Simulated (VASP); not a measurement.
A run of VASP 6.6.1 is set up as follows.

File INCAR:

```
SYSTEM = H
ALGO = Normal
DIPOL = 0.5 0.5 0.674
EDIFF = 1E-6
ENCUT = 520
GGA = PE
IDIPOL = 3
ISIF = 2
ISMEAR = 0
IVDW = 12
LASPH = .TRUE.
LCHARG = .FALSE.
LDIPOL = .TRUE.
LREAL = .FALSE.
LWAVE = .FALSE.
NBANDS = 10
NELM = 80
PREC = Accurate
SIGMA = 0.1
```

Contents of KPOINTS:

```
k-points
0
G
  3 3 1
  0 0 0
```

The input POSCAR:

```
H
1.0
    8.0601468099      0.0000000000      0.0000000000
   -4.0300734049      6.9802918956      0.0000000000
    0.0000000000      0.0000000000     22.1135764450
H
4
Direct
    0.7013467411      0.3884374279      0.6720373076
    0.6233576444      0.2857572817      0.6758107057
    1.1865523606      0.8906064291      0.6684507138
    1.1696524668      0.7960004125      0.6804834924
```

Potentials or basis: VASP PAW PBE potentials, release 64 (H).

Launch:

```bash
$ cat potpaw_PBE.64/H/POTCAR > POTCAR
$ mpirun -np 1 vasp_std > vasp.out
```

Problem. Predict the gap between the frontier levels.

Solution. 10.00 eV.

Problem. What does it give for the largest force?

Solution. 0.094 eV/Å.

Problem. What does it give for the dispersion energy per atom?

Solution. -0.002 eV.

Forces on the atoms (eV/Å):
```
H   -0.027 -0.084  0.009
H    0.026  0.083 -0.009
H    0.029 -0.082  0.033
H   -0.029  0.083 -0.033
```

Time and hardware: the PBE+D3(BJ) single point behind this (4 atoms in its input) took 3.5 min of wall time on one MPI rank of Intel Xeon 8259CL. The host was shared with other jobs, which can slow a run.
